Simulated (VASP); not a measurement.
# CO2 (Cmce) in VASP: single point with PBEsol

Aim: the single point of CO2 with PBEsol.

All numbers are computed with VASP 6.6.1; they aren't measurements. Logs are shortened: lines on timing, memory, paths and dates and some standing lists are left out, and cuts for length are marked.

## 1. The cell of the first run

Symmetry: Cmce, No. 64, orthorhombic system. Conventional cell: a = 5.819 Å, b = 5.202 Å, c = 6.752 Å, α = 90.00°, β = 90.00°, γ = 90.00°. C (site symmetry 2/m) has 2 O at 1.17 Å within 1.6 Å. O (site symmetry m) has 1 C at 1.17 Å within 1.6 Å.

## 2. Single point, PBEsol

INCAR reads:

```
PREC     = Accurate       # precision mode
ENCUT    = 600            # plane-wave cutoff, eV
EDIFF    = 1E-6           # SCF threshold, eV
ISMEAR   = 0              # smearing method
SIGMA    = 0.01           # smearing width, eV
LREAL    = False          # projectors in reciprocal space
LASPH    = True           # aspherical terms in the spheres
NELM     = 120            # most SCF steps
ALGO     = Normal         # electronic algorithm
ISIF     = 2              # what is computed and relaxed
LWAVE    = False          # write WAVECAR
LCHARG   = True           # write CHGCAR
GGA      = PS             # functional
LELF     = True           # ELF
LVHAR    = True         
NBANDS   = 25             # bands
GGA_COMPAT= False
```

KPOINTS reads:

```
regular mesh
0
Gamma
  4 4 2
```

POSCAR reads:

```
CO2
1.0
    3.9023354363      0.0254582325      0.0000000000
    0.4105360469      3.8807641172      0.0000000000
    0.0000000000      0.0000000000      6.7516113317
C O
2 4
Direct
    0.0000000000      0.0000000000      0.0000000000
    0.5000000000      0.5000000000      0.5000000000
    0.8177058994      0.1822941006      0.8992291017
    0.1822941006      0.8177058994      0.1007708983
    0.6822941006      0.3177058994      0.3992291017
    0.3177058994      0.6822941006      0.6007708983
```

Potentials or basis: VASP PAW PBE potentials, release 64 (C, O).

Started as:

```sh
cat potpaw_PBE.64/C/POTCAR potpaw_PBE.64/O/POTCAR > POTCAR
mpirun -np 1 vasp_std > vasp.out
```

OUTCAR:

```text
PREC = Accurate
   ENCUT = 600
   EDIFF = 1E-6
   ISMEAR = 0
   LREAL = False
   LASPH = True
   NELM = 120
   ISIF = 2
   GGA = PS

 ion  position               nearest neighbor table
   1  0.000  0.000  0.000-   3 1.17   4 1.17
   2  0.500  0.500  0.500-   5 1.17   6 1.17
   3  0.818  0.182  0.899-   1 1.17
   4  0.182  0.818  0.101-   1 1.17
   5  0.682  0.318  0.399-   2 1.17
   6  0.318  0.682  0.601-   2 1.17

  LATTYP: Found a base centered orthorhombic cell.
 ALAT       =     5.2015426981
 B/A-ratio  =     1.1186846419
 C/A-ratio  =     1.2980017129

  Lattice vectors:

 A1 = (  -0.4105360469,  -3.8807641172,   0.0000000000)
 A2 = (   3.9023354363,   0.0254582325,   0.0000000000)
 A3 = (   0.0000000000,   0.0000000000,   6.7516113317)

Analysis of symmetry for initial positions (statically):
=====================================================================
 Subroutine PRICEL returns:
 Original cell was already a primitive cell.

 Routine SETGRP: Setting up the symmetry group for a
 base centered orthorhombic supercell.

 Subroutine GETGRP returns: Found  8 space group operations
 (whereof  4 operations were pure point group operations)
 out of a pool of  8 trial point group operations.

The static configuration has the point symmetry C_2h.
 The point group associated with its full space group is D_2h.

Analysis of symmetry for dynamics (positions and initial velocities):
=====================================================================
 Subroutine PRICEL returns:
 Original cell was already a primitive cell.

 Routine SETGRP: Setting up the symmetry group for a
 base centered orthorhombic supercell.

 Subroutine GETGRP returns: Found  8 space group operations
 (whereof  4 operations were pure point group operations)
 out of a pool of  8 trial point group operations.

The dynamic configuration has the point symmetry C_2h.
 The point group associated with its full space group is D_2h.

 Subroutine INISYM returns: Found  8 space group operations
 (whereof  4 operations are pure point group operations),
 and found     1 'primitive' translations

----------------------------------------------------------------------------------------

                                     Primitive cell

  volume of cell :     102.1761

  direct lattice vectors                    reciprocal lattice vectors
     3.902335436  0.025458233  0.000000000     0.256433778 -0.027127469  0.000000000
     0.410536047  3.880764117  0.000000000    -0.001682233  0.257859171  0.000000000
     0.000000000  0.000000000  6.751611332     0.000000000  0.000000000  0.148112791

  length of vectors
     3.902418478  3.902418478  6.751611332     0.257864658  0.257864658  0.148112791

  position of ions in fractional coordinates (direct lattice)
     0.000000000  0.000000000  0.000000000
     0.500000000  0.500000000  0.500000000
     0.817705899  0.182294101  0.899229102
     0.182294101  0.817705899  0.100770898
     0.682294101  0.317705899  0.399229102
     0.317705899  0.682294101  0.600770898

  ion indices of the primitive-cell ions
   primitive index   ion index
                 1           1
                 2           2
                 3           3
                 4           4
                 5           5
                 6           6

----------------------------------------------------------------------------------------

 KPOINTS: regular mesh

Automatic generation of k-mesh.
 Grid dimensions read from file:
 generate k-points for:    4    4    2

 Generating k-lattice:

  Cartesian coordinates                     Fractional coordinates (reciprocal lattice)
     0.064108444 -0.006781867  0.000000000     0.250000000 -0.000000000  0.000000000
    -0.000420558  0.064464793  0.000000000     0.000000000  0.250000000  0.000000000
     0.000000000  0.000000000  0.074056396     0.000000000  0.000000000  0.500000000

  Length of vectors
     0.064466165  0.064466165  0.074056396

  Shift w.r.t. Gamma in fractional coordinates (k-lattice)
     0.000000000  0.000000000  0.000000000

 Subroutine IBZKPT returns following result:
 ===========================================

 Found     14 irreducible k-points:

 Following reciprocal coordinates:
            Coordinates               Weight
  0.000000  0.000000  0.000000      1.000000
  0.250000  0.000000  0.000000      4.000000
  0.500000  0.000000  0.000000      2.000000
  0.250000  0.250000  0.000000      2.000000
  0.500000  0.250000  0.000000      4.000000
 -0.250000  0.250000  0.000000      2.000000
  0.500000  0.500000  0.000000      1.000000
  0.000000  0.000000  0.500000      1.000000
  0.250000  0.000000  0.500000      4.000000
  0.500000  0.000000  0.500000      2.000000
  0.250000  0.250000  0.500000      2.000000
  0.500000  0.250000  0.500000      4.000000
 -0.250000  0.250000  0.500000      2.000000
  0.500000  0.500000  0.500000      1.000000
   k-points           NKPTS =     14   k-points in BZ     NKDIM =     14   number of bands    NBANDS=     25
   number of dos      NEDOS =    301   number of ions     NIONS =      6
   total plane-waves  NPLWV =  55296
   dimension x,y,z NGX =    32 NGY =   32 NGZ =   54
   dimension x,y,z NGXF=    64 NGYF=   64 NGZF=  108
   ions per type =               2   4
   NGX,Y,Z   is equivalent  to a cutoff of  13.63, 13.63, 13.30 a.u.
   NGXF,Y,Z  is equivalent  to a cutoff of  27.26, 27.26, 26.59 a.u.
 SYSTEM =  unknown system
   PREC   = accura    normal or accurate (medium, high low for compatibility)
   ISTART =      0    job   : 0-new  1-cont  2-samecut
   ICHARG =      2    charge: 1-file 2-atom 10-const
   ISPIN  =      1    spin polarized calculation?
   LNONCOLLINEAR =      F non collinear calculations
   LSORBIT =      F    spin-orbit coupling
   LASPH  =      T    aspherical Exc in radial PAW
   ENCUT  =  600.0 eV  44.10 Ry    6.64 a.u.   7.79  7.79 13.48*2*pi/ulx,y,z
   NELM   =    120;   NELMIN=  2; NELMDL= -5     # of ELM steps
   EDIFF  = 0.1E-05   stopping-criterion for ELM
   LREAL  =      F    real-space projection
   EDIFFG = 0.1E-04   stopping-criterion for IOM
   NSW    =      0    number of steps for IOM
   IBRION =     -1    ionic relax: 0-MD 1-quasi-New 2-CG
   NFREE  =      0    steps in history (QN), initial steepest desc. (CG)
   ISIF   =      2    stress and relaxation
   ISYM   =      2    0-nonsym 1-usesym 2-fastsym
   POTIM  = 0.5000    time-step for ionic-motion
   TEBEG  =    0.0;   TEEND  =   0.0 temperature during run
   PSTRESS=    0.0 pullay stress
   NELECT =      32.0000    total number of electrons
   NUPDOWN=      -1.0000    fix difference up-down
   EMIN   =  10.00;   EMAX   =-10.00  energy-range for DOS
   EFERMI =   0.00;   METHOD = LEGACY
   ISMEAR =     0;   SIGMA  =   0.01  broadening in eV -4-tet -1-fermi 0-gaus
   EFERMI_NEDOS =   21; number of points for ismear=-14 and -15
   IALGO  =     38    algorithm
   IMIX   =      4    mixing-type and parameters
     AMIX     =   0.40;   BMIX     =  1.00
     AMIX_MAG =   1.60;   BMIX_MAG =  1.00
  volume/ion in A,a.u.               =      17.03       114.92
  Fermi-wavevector in a.u.,A,eV,Ry     =   1.111753  2.100909 16.816732  1.235995
  Thomas-Fermi vector in A             =   2.248320
   LORBIT       =      0    0 simple, 1 ext, 2 COOP (PROOUT), +10 PAW based schemes
   GGA     = PS    functional components
   LHFCALC =     F    Hartree Fock is set to
   AEXX    =    0.0000 exact exchange contribution
   IVDW    =     0    specifies the selected vdW correction
   LEPSILON=     F    determine dielectric tensor
   LRPA    =     F    only Hartree local field effects (RPA)
 non-spin polarized calculation
 Gauss-broadening in eV      SIGMA  =   0.01
  energy-cutoff  :      600.00
  volume of cell :      102.18
 maximum number of plane-waves:      3423
   NGX = 15   NGY = 15   NGZ = 27

 number of electron      32.0000003 magnetization

 Free energy of the ion-electron system (eV)
  ---------------------------------------------------
  ext. energy  EPLUGINS =         0.00000000
  ---------------------------------------------------
  free energy    TOTEN  =       -47.65036662 eV

  energy without entropy =      -47.65036662  energy(sigma->0) =      -47.65036662

 E-fermi :  -4.2591     XC(G=0):  -7.2633

 val. band max:       -4.3126247150   @ k =   0.5000   0.5000   0.0000
 cond. band min:       2.1938943048   @ k =   0.0000   0.0000   0.0000
 fundamental gap:      6.5065190199
 Fermi energy:        -4.2590765470

 k-point     1 :       0.0000    0.0000    0.0000
  band No.  band energies     occupation
      1     -24.8389      2.00000
      2     -24.7493      2.00000
      3     -23.7475      2.00000
      4     -23.7203      2.00000
      5      -9.3189      2.00000
      6      -9.3159      2.00000
[... 17 lines left out ...]
     24      10.6519      0.00000
     25      11.0366      0.00000

 k-point     2 :       0.2500    0.0000    0.0000
  band No.  band energies     occupation
      1     -24.8025      2.00000
      2     -24.7378      2.00000
      3     -23.7560      2.00000
      4     -23.7380      2.00000
      5      -9.4133      2.00000
      6      -9.3337      2.00000
[... 17 lines left out ...]
     24       8.9689      0.00000
     25      10.3121      0.00000

 k-point     3 :       0.5000    0.0000    0.0000
  band No.  band energies     occupation
      1     -24.7455      2.00000
      2     -24.7455      2.00000
      3     -23.7610      2.00000
      4     -23.7610      2.00000
      5      -9.4073      2.00000
      6      -9.4073      2.00000
[... 17 lines left out ...]
     24       8.5469      0.00000
     25       8.8025      0.00000

 k-point     4 :       0.2500    0.2500    0.0000
  band No.  band energies     occupation
      1     -24.7860      2.00000
      2     -24.7152      2.00000
      3     -23.7594      2.00000
      4     -23.7503      2.00000
      5      -9.4427      2.00000
      6      -9.3605      2.00000
[... 17 lines left out ...]
     24       9.5004      0.00000
     25      10.0445      0.00000

 k-point     5 :       0.5000    0.2500    0.0000
  band No.  band energies     occupation
      1     -24.7441      2.00000
      2     -24.7086      2.00000
      3     -23.7708      2.00000
      4     -23.7656      2.00000
      5      -9.4924      2.00000
      6      -9.3643      2.00000
[... 17 lines left out ...]
     24       8.6682      0.00000
     25       8.7755      0.00000

 k-point     6 :      -0.2500    0.2500    0.0000
  band No.  band energies     occupation
      1     -24.7576      2.00000
      2     -24.7356      2.00000
      3     -23.7672      2.00000
      4     -23.7521      2.00000
      5      -9.4894      2.00000
      6      -9.3086      2.00000
[... 17 lines left out ...]
     24       8.5199      0.00000
     25       8.5625      0.00000
[... 113 lines left out ...]
 k-point    11 :       0.2500    0.2500    0.5000
  band No.  band energies     occupation
      1     -24.7512      2.00000
      2     -24.7512      2.00000
      3     -23.7544      2.00000
      4     -23.7544      2.00000
      5      -9.4590      2.00000
      6      -9.4590      2.00000
[... 17 lines left out ...]
     24       9.3583      0.00000
     25      10.2163      0.00000

 k-point    12 :       0.5000    0.2500    0.5000
  band No.  band energies     occupation
      1     -24.7263      2.00000
      2     -24.7263      2.00000
      3     -23.7684      2.00000
      4     -23.7684      2.00000
      5      -9.4235      2.00000
      6      -9.4235      2.00000
[... 17 lines left out ...]
     24       7.8625      0.00000
     25       9.3871      0.00000

 k-point    13 :      -0.2500    0.2500    0.5000
  band No.  band energies     occupation
      1     -24.7464      2.00000
      2     -24.7464      2.00000
      3     -23.7601      2.00000
      4     -23.7601      2.00000
      5      -9.3283      2.00000
      6      -9.3283      2.00000
[... 17 lines left out ...]
     24       8.9463      0.00000
     25       9.1405      0.00000

 k-point    14 :       0.5000    0.5000    0.5000
  band No.  band energies     occupation
      1     -24.7069      2.00000
      2     -24.7069      2.00000
      3     -23.7756      2.00000
      4     -23.7756      2.00000
      5      -9.4965      2.00000
      6      -9.4965      2.00000
[... 17 lines left out ...]
     24       8.2103      0.00000
     25       8.4819      0.00000

------------------------ aborting loop because EDIFF is reached ----------------------------------------

  FORCE on cell =-STRESS in cart. coord.  units (eV):
  Direction    XX          YY          ZZ          XY          YZ          ZX
  --------------------------------------------------------------------------------------
  -------------------------------------------------------------------------------------
  Total        0.7196024      0.9238977      0.8280935     -1.0297651      0.0000000      0.0000000
  in kB       11.2837572     14.4872194     12.9849562    -16.1472767      0.0000000      0.0000000
  external PRESSURE =      12.9186443 kB  Pullay stress =       0.0000000 kB

 VOLUME and BASIS-vectors are now :
 -----------------------------------------------------------------------------
  energy-cutoff  :      600.00
  volume of cell :      102.18
      direct lattice vectors                 reciprocal lattice vectors
     3.902335436  0.025458233  0.000000000     0.256433778 -0.027127469  0.000000000
     0.410536047  3.880764117  0.000000000    -0.001682233  0.257859171  0.000000000
     0.000000000  0.000000000  6.751611332     0.000000000  0.000000000  0.148112791

 POSITION                                       TOTAL-FORCE (eV/Angst)
 -----------------------------------------------------------------------------------
      0.00000      0.00000      0.00000        -0.000000     -0.000000     -0.000000
      2.15644      1.95311      3.37581        -0.000000     -0.000000     -0.000000
      3.26580      0.72826      6.07125        -0.371669      0.410361     -0.397108
      1.04707      3.17796      0.68037         0.371669     -0.410361      0.397108
      2.79297      1.25031      2.69544         0.371669     -0.410361     -0.397108
      1.51990      2.65591      4.05617        -0.371669      0.410361      0.397108
 -----------------------------------------------------------------------------------
    total drift:                                0.000000      0.000000      0.000000

  FREE ENERGIE OF THE ION-ELECTRON SYSTEM (eV)
  ---------------------------------------------------
  free  energy   TOTEN  =       -47.6503666218 eV

  energy  without entropy=      -47.6503666218  energy(sigma->0) =      -47.65036662
```

Wall time 28 s (1 thread of Intel Xeon (Emerald Rapids), shared host); peak memory 0.22 GiB.

Results:

| Item | Value |
| --- | --- |
| Free energy | -47.6504 eV |
| Pressure | 1.3 GPa |
| Largest force | 0.681 eV/Å |
| Band gap on the k mesh | 6.51 eV (least direct gap 6.80 eV) |

Forces on the atoms (eV/Å):
```
C    0.000  0.000  0.000
C    0.000  0.000  0.000
O   -0.372  0.410 -0.397
O    0.372 -0.410  0.397
O    0.372 -0.410 -0.397
O   -0.372  0.410  0.397
```

Levels at points of the mesh, in eV from the valence-band top:
| k point | band 13 | band 14 | band 15 | band 16 | band 17 | band 18 | band 19 | band 20 |
| --- | --- | --- | --- | --- | --- | --- | --- | --- |
| (0.00, 0.00, 0.00) | -0.67 | -0.61 | -0.43 | -0.29 | 6.51 | 7.58 | 8.04 | 8.11 |
| (0.50, 0.00, 0.00) | -0.46 | -0.46 | -0.19 | -0.19 | 7.92 | 7.92 | 8.52 | 8.52 |
| (0.50, 0.50, 0.00) | -0.64 | -0.34 | -0.16 | 0.00 | 8.04 | 8.77 | 8.78 | 8.88 |
| (0.00, 0.00, 0.50) | -0.55 | -0.55 | -0.45 | -0.45 | 7.54 | 7.54 | 7.83 | 7.83 |
| (0.50, 0.00, 0.50) | -0.51 | -0.51 | -0.17 | -0.17 | 7.97 | 7.97 | 8.58 | 8.58 |
| (0.50, 0.50, 0.50) | -0.41 | -0.41 | -0.16 | -0.16 | 8.43 | 8.43 | 8.77 | 8.77 |

Caveat: the k points lie up to 0.47 Å⁻¹ apart; this functional lacks dispersion, which holds the molecules together, so the pressure and a relaxed volume are unreliable; the PAW data sets were made with another functional, which shifts forces and pressure a little. A k mesh can miss the band edges.
